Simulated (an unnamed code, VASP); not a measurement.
ZrH4: VASP beside the unnamed code

```xyz
10
Lattice="3.1699 0.0000 0.0000 0.0000 3.1699 0.0000 0.0000 0.0000 6.3519" Properties=species:S:1:pos:R:3 pbc="T T T"
Zr    0.0000    0.0000    4.7640
Zr    0.0000    0.0000    1.5879
H     1.5849    1.5849    0.0000
H     1.5849    1.5849    3.1759
H     0.0000    1.5849    0.0000
H     0.0000    1.5849    3.1759
H     1.5849    0.0000    0.0000
H     1.5849    0.0000    3.1759
H     1.5849    1.5849    4.7645
H     1.5849    1.5849    1.5874
```

Alike in both runs: functional PBE; k mesh 6 × 6 × 4; occupations gaussian, width 0.1 eV; no spin polarisation.

The unnamed code relaxed the structure, and its values are those at the end. VASP's run is a single point on that final structure, the one shown.

|  | VASP | unnamed code |
| --- | --- | --- |
| version | VASP 6.6.1 | unnamed code |
| potentials or method | VASP PAW PBE potentials, release 64 (Zr_sv, H) | scalar-relativistic, plane waves, PAW |
| plane-wave cutoff (eV) | 520 | 420 |
| valence electrons in the cell | 32 | 32 |

The unnamed code gave:

| Quantity | Value |
| --- | --- |
| gap on the k mesh at the Fermi level (eV) | none |
| pressure (GPa) | 0.0 |

Problem. Estimate VASP's values.

Solution. gap on the k mesh at the Fermi level (eV): none; pressure (GPa): -0.2.

A gap of «none» marks a metal or a gap that the smearing closes.

Time and hardware:

- unnamed code: 70 s of wall time on 1 thread of an Intel Xeon at 2.5 GHz (Skylake/Cascade Lake), started by `dft run input.yaml --threads 1 --pin off --max-ram 2560MiB --backend cpu --events-out ev --progress --plain --runs-dir out`.

Each run was timed once on a host shared with other jobs, which can slow it. The unnamed code's time covers its whole relaxation, of 10 steps. The unnamed code was a development build. These times show the scale of the cost.
